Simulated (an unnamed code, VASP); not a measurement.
# One calculation of WS2, two programs

```
W S
1.0
     3.18772    0.00000    0.00000
    -1.59386    2.76065    0.00000
     0.00000    0.00000   14.83371
W S
2 4
Direct
  0.33333 0.66667 0.25000
  0.66667 0.33333 0.75000
  0.33333 0.66667 0.64408
  0.66667 0.33333 0.14408
  0.33333 0.66667 0.85592
  0.66667 0.33333 0.35592
```

Alike in both runs: functional PBE; k mesh 12 × 12 × 2; occupations gaussian, width 0.02 eV; no spin polarisation.

The unnamed code relaxed the structure, and its values are those at the end. VASP's run is a single point on that final structure, the one shown.

|  | VASP | unnamed code |
| --- | --- | --- |
| version | VASP 6.6.1 | unnamed code |
| potentials or method | VASP PAW PBE potentials, release 64 (W_sv, S) | scalar-relativistic, plane waves, PAW |
| plane-wave cutoff (eV) | 520 | 420 |
| valence electrons in the cell | 52 | 52 |

|  | VASP | unnamed code | unnamed code less VASP |
| --- | --- | --- | --- |
| gap on the k mesh at the Fermi level (eV) | 1.64 | 1.63 | -0.013 |
| least direct gap on the mesh (eV) | 1.80 | 1.80 | -0.002 |
| pressure (GPa) | 0.0 | 0.0 | +0.05 |

The functional is the same, so the differences come from potentials, cutoffs and numerics.

Neither program's run includes spin-orbit coupling.

Run times:

- unnamed code: 2.8 s of wall time on 4 threads of an Intel Xeon 6975P-C (Granite Rapids), started by `dft run input.yaml --threads 4 --pin off --max-ram 10240MiB --backend cpu --events-out ev --progress --plain --runs-dir out`.

Each time is that of a single run on a host shared with other jobs, which can slow it. The unnamed code's time covers its whole relaxation, of 2 steps. The unnamed code was a development build.
